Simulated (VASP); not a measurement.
# TiAg (an interface model) in VASP: single point with PBE

Aim: the single point of TiAg (an interface model) with PBE.

Everything below comes from runs of VASP 6.6.1. Logs are shortened: lines on timing, memory, paths and dates and some standing lists are left out, and cuts for length are marked.

### Step 1. The cell of the first run

The cell holds layers of an interface, 8 atoms: a = 2.936 Å, b = 2.936 Å, c = 29.084 Å, α = 90.00°, β = 90.00°, γ = 120.00°.

### Step 2. Single point, PBE

Contents of INCAR:

```
PREC = Accurate
ENCUT = 400
EDIFF = 1E-6
ISMEAR = 1
SIGMA = 0.1
LREAL = F
LASPH = T
NELM = 120
ALGO = Normal
ISIF = 2
LWAVE = F
LCHARG = F
LDIPOL = T
IDIPOL = 3
DIPOL = 0.5 0.5 0.490
GGA = PE
NBANDS = 56
GGA_COMPAT = F
NELMDL = -8
```

Contents of KPOINTS:

```
Automatic mesh
0
Gamma
  21 21 1
```

Contents of POSCAR:

```
TiAg
1.0
    2.9361876875      0.0000000000      0.0000000000
   -1.4680938438      2.5428131277      0.0000000000
    0.0000000000      0.0000000000     29.0839259378
Ti Ag
4 4
Direct
    0.3333333333      0.6666666667      0.2062995214
    0.6666666667      0.3333333333      0.2804006852
    0.3333333333      0.6666666667      0.3639696852
    0.6666666667      0.3333333333      0.4402105121
    0.6666666667      0.3333333333      0.5331858883
    0.3333333333      0.6666666667      0.6168147089
    0.0000000000      1.0000000000      0.6989069355
    0.6666666667      0.3333333333      0.7810489155
```

Potentials or basis: VASP PAW PBE potentials, release 64 (Ti_sv, Ag).

Run with:

```bash
$ cat potpaw_PBE.64/Ti_sv/POTCAR potpaw_PBE.64/Ag/POTCAR > POTCAR
$ mpirun -np 1 vasp_std > vasp.out
```

OUTCAR:

```text
PREC = Accurate
   ENCUT = 400
   EDIFF = 1E-6
   ISMEAR = 1
   LREAL = F
   LASPH = T
   NELM = 120
   ISIF = 2
   GGA = PE
   NELMDL = -8

 ion  position               nearest neighbor table
   1  0.333  0.667  0.206-   2 2.74   2 2.74   2 2.74
   2  0.667  0.333  0.280-   1 2.74   1 2.74   1 2.74
   3  0.333  0.667  0.364-   4 2.79   4 2.79   4 2.79
   4  0.667  0.333  0.440-   5 2.70   3 2.79   3 2.79   3 2.79
   5  0.667  0.333  0.533-   4 2.70   6 2.96   6 2.96   6 2.96
   6  0.333  0.667  0.617-   7 2.93   7 2.93   7 2.93   5 2.96   5 2.96   5 2.96
   7  0.000  0.000  0.699-   6 2.93   6 2.93   6 2.93   8 2.93   8 2.93   8 2.93
   8  0.667  0.333  0.781-   7 2.93   7 2.93   7 2.93

  LATTYP: Found a hexagonal cell.
 ALAT       =     2.9361876875
 C/A-ratio  =     9.9053361138

  Lattice vectors:

 A1 = (   2.9361876875,   0.0000000000,   0.0000000000)
 A2 = (  -1.4680938438,   2.5428131277,   0.0000000000)
 A3 = (   0.0000000000,   0.0000000000,  29.0839259378)

Analysis of symmetry for initial positions (statically):
=====================================================================
 Subroutine PRICEL returns:
 Original cell was already a primitive cell.

 Routine SETGRP: Setting up the symmetry group for a
 hexagonal supercell.

 Subroutine GETGRP returns: Found  6 space group operations
 (whereof  6 operations were pure point group operations)
 out of a pool of 24 trial point group operations.

The static configuration has the point symmetry C_3v.

Analysis of symmetry for dynamics (positions and initial velocities):
=====================================================================
 Subroutine PRICEL returns:
 Original cell was already a primitive cell.

 Routine SETGRP: Setting up the symmetry group for a
 hexagonal supercell.

 Subroutine GETGRP returns: Found  6 space group operations
 (whereof  6 operations were pure point group operations)
 out of a pool of 24 trial point group operations.

The dynamic configuration has the point symmetry C_3v.

 Subroutine INISYM returns: Found  6 space group operations
 (whereof  6 operations are pure point group operations),
 and found     1 'primitive' translations

----------------------------------------------------------------------------------------

                                     Primitive cell

  volume of cell :     217.1457

  direct lattice vectors                    reciprocal lattice vectors
     2.936187687  0.000000000  0.000000000     0.340577683  0.196632617  0.000000000
    -1.468093844  2.542813128  0.000000000     0.000000000  0.393265234  0.000000000
     0.000000000  0.000000000 29.083925938     0.000000000  0.000000000  0.034383254

  length of vectors
     2.936187687  2.936187688 29.083925938     0.393265234  0.393265234  0.034383254

  position of ions in fractional coordinates (direct lattice)
     0.333333333  0.666666667  0.206299521
     0.666666667  0.333333333  0.280400685
     0.333333333  0.666666667  0.363969685
     0.666666667  0.333333333  0.440210512
     0.666666667  0.333333333  0.533185888
     0.333333333  0.666666667  0.616814709
     0.000000000  0.000000000  0.698906935
     0.666666667  0.333333333  0.781048916

  ion indices of the primitive-cell ions
   primitive index   ion index
                 1           1
                 2           2
                 3           3
                 4           4
                 5           5
                 6           6
                 7           7
                 8           8

----------------------------------------------------------------------------------------

 KPOINTS: Automatic mesh

Automatic generation of k-mesh.
 Grid dimensions read from file:
 generate k-points for:   21   21    1

 Generating k-lattice:

  Cartesian coordinates                     Fractional coordinates (reciprocal lattice)
     0.016217985  0.009363458  0.000000000     0.047619048 -0.000000000  0.000000000
     0.000000000  0.018726916  0.000000000     0.000000000  0.047619048  0.000000000
     0.000000000  0.000000000  0.034383254     0.000000000  0.000000000  1.000000000

  Length of vectors
     0.018726916  0.018726916  0.034383254

  Shift w.r.t. Gamma in fractional coordinates (k-lattice)
     0.000000000  0.000000000  0.000000000

 Subroutine IBZKPT returns following result:
 ===========================================

 Found     48 irreducible k-points:

 Following reciprocal coordinates:
            Coordinates               Weight
  0.000000  0.000000  0.000000      1.000000
  0.047619  0.000000  0.000000      6.000000
  0.095238 -0.000000  0.000000      6.000000
  0.142857 -0.000000  0.000000      6.000000
  0.190476 -0.000000  0.000000      6.000000
  0.238095 -0.000000  0.000000      6.000000
[... 16 lines left out ...]
  0.142857  0.095238  0.000000     12.000000
  0.190476  0.095238  0.000000     12.000000
 [... further k-points ...]
   k-points           NKPTS =     48   k-points in BZ     NKDIM =     48   number of bands    NBANDS=     56
   number of dos      NEDOS =    301   number of ions     NIONS =      8
   total plane-waves  NPLWV =  76800
   dimension x,y,z NGX =    20 NGY =   20 NGZ =  192
   dimension x,y,z NGXF=    40 NGYF=   40 NGZF=  384
   ions per type =               4   4
   NGX,Y,Z   is equivalent  to a cutoff of  11.32, 11.32, 10.97 a.u.
   NGXF,Y,Z  is equivalent  to a cutoff of  22.65, 22.65, 21.95 a.u.
 SYSTEM =  unknown system
   PREC   = accura    normal or accurate (medium, high low for compatibility)
   ISTART =      0    job   : 0-new  1-cont  2-samecut
   ICHARG =      2    charge: 1-file 2-atom 10-const
   ISPIN  =      1    spin polarized calculation?
   LNONCOLLINEAR =      F non collinear calculations
   LSORBIT =      F    spin-orbit coupling
   LASPH  =      T    aspherical Exc in radial PAW
   ENCUT  =  400.0 eV  29.40 Ry    5.42 a.u.   4.79  4.79 47.43*2*pi/ulx,y,z
   NELM   =    120;   NELMIN=  2; NELMDL= -8     # of ELM steps
   EDIFF  = 0.1E-05   stopping-criterion for ELM
   LREAL  =      F    real-space projection
   EDIFFG = 0.1E-04   stopping-criterion for IOM
   NSW    =      0    number of steps for IOM
   IBRION =     -1    ionic relax: 0-MD 1-quasi-New 2-CG
   NFREE  =      0    steps in history (QN), initial steepest desc. (CG)
   ISIF   =      2    stress and relaxation
   ISYM   =      2    0-nonsym 1-usesym 2-fastsym
   POTIM  = 0.5000    time-step for ionic-motion
   TEBEG  =    0.0;   TEEND  =   0.0 temperature during run
   PSTRESS=    0.0 pullay stress
   NELECT =      92.0000    total number of electrons
   NUPDOWN=      -1.0000    fix difference up-down
   EMIN   =  10.00;   EMAX   =-10.00  energy-range for DOS
   EFERMI =   0.00;   METHOD = LEGACY
   ISMEAR =     1;   SIGMA  =   0.10  broadening in eV -4-tet -1-fermi 0-gaus
   EFERMI_NEDOS =   21; number of points for ismear=-14 and -15
   IALGO  =     38    algorithm
   IMIX   =      4    mixing-type and parameters
     AMIX     =   0.40;   BMIX     =  1.00
     AMIX_MAG =   1.60;   BMIX_MAG =  1.00
  volume/ion in A,a.u.               =      27.14       183.17
  Fermi-wavevector in a.u.,A,eV,Ry     =   1.229571  2.323553 20.569904  1.511845
  Thomas-Fermi vector in A             =   2.364453
   LORBIT       =      0    0 simple, 1 ext, 2 COOP (PROOUT), +10 PAW based schemes
   GGA     = PE    functional components
   LHFCALC =     F    Hartree Fock is set to
   AEXX    =    0.0000 exact exchange contribution
   IVDW    =     0    specifies the selected vdW correction
   LEPSILON=     F    determine dielectric tensor
   LRPA    =     F    only Hartree local field effects (RPA)
 non-spin polarized calculation
 Methfessel and Paxton  Order N= 1 SIGMA  =   0.10
  energy-cutoff  :      400.00
  volume of cell :      217.15
 maximum number of plane-waves:      3979
 NGX is ok and might be reduce to    20
   NGX =  9   NGY =  9   NGZ = 95

 dipolmoment           0.000000      0.000000      0.285757 electrons x Angstroem

 number of electron      91.9999980 magnetization

 dipolmoment           0.000000      0.000000     -0.000658 electrons x Angstroem

 Free energy of the ion-electron system (eV)
  ---------------------------------------------------
  ext. energy  EPLUGINS =         0.00000000
  ---------------------------------------------------
  free energy    TOTEN  =       -40.49828020 eV

  energy without entropy =      -40.49824486  energy(sigma->0) =      -40.49826842

 E-fermi :   3.8178     XC(G=0):  -8.2682

 val. band max:        3.8150687957   @ k =   0.3810   0.1905   0.0000
 cond. band min:       3.8289540297   @ k =   0.3333  -0.0000   0.0000
 fundamental gap:      0.0138852340
 Fermi energy:         3.8177769005

 k-point     1 :       0.0000    0.0000    0.0000
  band No.  band energies     occupation
      1     -53.2187      2.00000
      2     -53.0820      2.00000
      3     -52.9858      2.00000
      4     -52.8595      2.00000
      5     -29.7109      2.00000
      6     -29.5763      2.00000
[... 48 lines left out ...]
     55       4.8202     -0.00000
     56       4.8202     -0.00000

 k-point     2 :       0.0476    0.0000    0.0000
  band No.  band energies     occupation
      1     -53.2168      2.00000
      2     -53.0800      2.00000
      3     -52.9843      2.00000
      4     -52.8583      2.00000
      5     -29.7076      2.00000
      6     -29.5738      2.00000
[... 48 lines left out ...]
     55       4.8065     -0.00000
     56       4.8517     -0.00000
[... 1237 lines left out ...]
     55       5.2034     -0.00000
     56       5.2644     -0.00000

 k-point    24 :       0.1905    0.0952    0.0000
  band No.  band energies     occupation
      1     -53.1776      2.00000
      2     -53.0373      2.00000
      3     -52.9523      2.00000
      4     -52.8322      2.00000
      5     -29.6423      2.00000
      6     -29.5244      2.00000
[... 48 lines left out ...]
     55       5.4234     -0.00000
     56       5.4595     -0.00000

 [... further k-points ...]

------------------------ aborting loop because EDIFF is reached ----------------------------------------

 vacuum level on the upper side and lower side of the slab       (xc-potential included)        -0.250        -0.304

  FORCE on cell =-STRESS in cart. coord.  units (eV):
  Direction    XX          YY          ZZ          XY          YZ          ZX
  --------------------------------------------------------------------------------------
  -------------------------------------------------------------------------------------
  Total       -2.0465596     -2.0465596     -0.6270406      0.0000000      0.0000000      0.0000000
  in kB      -15.1002342    -15.1002342     -4.6265253      0.0000000      0.0000000      0.0000000
  external PRESSURE =     -11.6089979 kB  Pullay stress =       0.0000000 kB

 VOLUME and BASIS-vectors are now :
 -----------------------------------------------------------------------------
  energy-cutoff  :      400.00
  volume of cell :      217.15
      direct lattice vectors                 reciprocal lattice vectors
     2.936187687  0.000000000  0.000000000     0.340577683  0.196632617  0.000000000
    -1.468093844  2.542813128  0.000000000     0.000000000  0.393265234  0.000000000
     0.000000000  0.000000000 29.083925938     0.000000000  0.000000000  0.034383254

 POSITION                                       TOTAL-FORCE (eV/Angst)
 -----------------------------------------------------------------------------------
     -0.00000      1.69521      6.00000        -0.000000      0.000000      0.001688
      1.46809      0.84760      8.15515         0.000000     -0.000000      0.013187
     -0.00000      1.69521     10.58567         0.000000     -0.000000     -0.001761
      1.46809      0.84760     12.80305        -0.000000     -0.000000     -0.034947
      1.46809      0.84760     15.50714        -0.000000      0.000000      0.029712
     -0.00000      1.69521     17.93939        -0.000000      0.000000     -0.007650
      0.00000      0.00000     20.32696        -0.000000      0.000000      0.001803
      1.46809      0.84760     22.71597        -0.000000      0.000000     -0.002033
 -----------------------------------------------------------------------------------
    total drift:                                0.000000     -0.000000     -0.002355

  FREE ENERGIE OF THE ION-ELECTRON SYSTEM (eV)
  ---------------------------------------------------
  free  energy   TOTEN  =       -40.4982801959 eV

  energy  without entropy=      -40.4982448616  energy(sigma->0) =      -40.49826842

 vacuum level on the upper side and lower side of the slab         7.924         7.885
```

Run time: 33 min. Hardware: 1 thread of Oxide Virtual Turin-like, shared host; peak memory 0.41 GiB.

Results:

```
Free energy            : -40.4983 eV
Largest force          : 0.035 eV/Å
Band gap on the k mesh : zero (bands 46 and 47 overlap by 0.86 eV)
```

Forces on the atoms (eV/Å):
```
Ti   0.000  0.000  0.002
Ti   0.000  0.000  0.013
Ti   0.000  0.000 -0.002
Ti   0.000  0.000 -0.035
Ag   0.000  0.000  0.030
Ag   0.000  0.000 -0.008
Ag   0.000  0.000  0.002
Ag   0.000  0.000 -0.002
```

Levels at points of the mesh, in eV from the Fermi level:
```
           k point  band 43  band 44  band 45  band 46  band 47  band 48  band 49  band 50
(0.00, 0.00, 0.00)    -2.83    -1.53    -0.26    -0.06     0.35     0.58     0.58     0.66
```
